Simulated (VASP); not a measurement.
Write the native input for VASP 6.6.1 that does the following.

| Item | Value |
| --- | --- |
| Task | single point |
| Functional | PBE |
| Potentials or basis | VASP PAW PBE potentials, release 64 (Ag, I) |
| Cutoff | 500 eV |
| k mesh | 8 × 8 × 8 |
| Occupations | gaussian, width 0.05 eV |
| Spin | no spin polarisation |
| Dipole correction | no |
| Further INCAR settings | ALGO = Normal; EDIFF = 1e-06; NBANDS = 16 |

The structure of AgI lies in POSCAR:

```
AgI
1.0
    0.0000000000      3.3155350029      3.3155350029
    3.3155350029      0.0000000000      3.3155350029
    3.3155350029      3.3155350029      0.0000000000
Ag I
1 1
Direct
    0.0000000000      0.0000000000      0.0000000000
    0.7500000000      0.7500000000      0.7500000000
```

These files were run (other wordings do the same):

INCAR

```
SYSTEM = AgI
PREC = Accurate ; ENCUT = 500
EDIFF = 1E-6 ; ISMEAR = 0
SIGMA = 0.05 ; LREAL = .False.
LASPH = .True. ; NELM = 120
ALGO = Normal ; ISIF = 2
LWAVE = .False. ; LCHARG = .False.
GGA = PE ; NBANDS = 16
GGA_COMPAT = .False.
```

KPOINTS

```
Automatic mesh
0
Gamma
  8 8 8
  0 0 0
```

Potentials or basis: VASP PAW PBE potentials, release 64 (Ag, I).

The run is started by

```sh
$ cat potpaw_PBE.64/Ag/POTCAR potpaw_PBE.64/I/POTCAR > POTCAR
$ mpirun -np 1 vasp_std > vasp.out
```

Results of the run:

```yaml
Pressure: -0.1 GPa
Band_gap_on_the_k_mesh: 1.35 eV
```

Caveat: spin-orbit coupling is left out, which moves the levels of the heavy elements.

Run time: 54 s on 1 thread of Intel Xeon 8259CL, on a shared host, peak memory 0.21 GiB.
